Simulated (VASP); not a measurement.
A run of VASP 6.6.1:

File INCAR:

```
SYSTEM = ZnCd2Se3
PREC     = Accurate       ! precision mode
ENCUT    = 600            ! plane-wave cutoff, eV
EDIFF    = 1E-7           ! SCF threshold, eV
ISMEAR   = 0              ! smearing method
SIGMA    = 0.1            ! smearing width, eV
LREAL    = .False.        ! projectors in reciprocal space
LASPH    = .True.         ! aspherical terms in the spheres
NELM     = 80             ! most SCF steps
ALGO     = Normal         ! electronic algorithm
ISIF     = 3              ! what is computed and relaxed
LWAVE    = .False.        ! write WAVECAR
LCHARG   = .False.        ! write CHGCAR
GGA      = PE             ! functional
IBRION   = 2              ! ionic algorithm
NSW      = 100            ! ionic steps
EDIFFG   = -0.01          ! ionic threshold
```

Contents of KPOINTS:

```
regular mesh
0
Gamma
  12 12 4
  0 0 0
```

Contents of POSCAR:

```
ZnCd2Se3
1.0
    3.9649377246      0.0000000000      0.0000000000
   -1.9824688623      3.4337367940      0.0000000000
    0.0000000000      0.0000000000      9.7709473342
Zn Cd Se
1 2 3
Direct
    0.0000000000      0.0000000000      0.0000000000
    0.3333333333      0.6666666667      0.6727101012
    0.6666666667      0.3333333333      0.3272898988
    0.0000000000      0.0000000000      0.5000000000
    0.3333333333      0.6666666667      0.1509001439
    0.6666666667      0.3333333333      0.8490998561
```

Potentials or basis: VASP PAW PBE potentials, release 64 (Zn, Cd, Se).

Command:

```bash
$ cat potpaw_PBE.64/Zn/POTCAR potpaw_PBE.64/Cd/POTCAR potpaw_PBE.64/Se/POTCAR > POTCAR
$ mpirun -np 1 vasp_std > vasp.out
```

Hardware: 1 thread of Intel(R) Xeon(R) 6975P-C (Granite Rapids), with other jobs on the host.

Estimate the wall time of this run.

It took 7.4 min on 1 thread of Intel(R) Xeon(R) 6975P-C (Granite Rapids), on a shared host, peak memory 0.53 GiB. Counts: scf iterations 41, k points 69, ion steps 5.
